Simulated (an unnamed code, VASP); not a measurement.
# BN in VASP and in the unnamed code

```
CELL_PARAMETERS angstrom
1.25112 0.72234 3.37293
-1.25112 0.72234 3.37293
0.00000 -1.44467 3.37293
ATOMIC_POSITIONS crystal
B 0.99967 0.99967 0.99967
N 0.33276 0.33276 0.33276
```

Alike in both runs: task relaxation of cell and atoms; functional LDA; k mesh 12 × 12 × 12; no spin polarisation.

|  | VASP | unnamed code |
| --- | --- | --- |
| version | VASP 6.6.1 | unnamed code |
| potentials or method | VASP PAW LDA potentials, release 64 (B, N) | scalar-relativistic, plane waves, PAW |
| plane-wave cutoff (eV) | 600 | 420 |
| occupations | gaussian, width 0.01 eV | fixed |
| valence electrons in the cell | 8 | 8 |

VASP gave:

| Item | Value |
| --- | --- |
| relaxed volume (Å³/atom) | 8.58 |
| relaxed length of the cell vector where the two differ most in proportion (Å) | 3.504 |

Estimate the unnamed code's values.

relaxed volume (Å³/atom): 8.65; relaxed length of the cell vector where the two differ most in proportion (Å): 3.530.

LDA's correlation is that of Perdew and Zunger in VASP and of Perdew and Wang (1992) in the unnamed code.

Run times:

- unnamed code: 24 s of wall time on 1 thread of an Intel Xeon at 2.3 GHz, started by `dft run input.yaml --threads 1 --pin off --max-ram 8192MiB --backend cpu --events-out ev --progress --plain --runs-dir out`.

Each time is that of a single run on a host shared with other jobs, which can slow it. The unnamed code's time covers its whole relaxation, of 14 steps. The unnamed code was a development build.
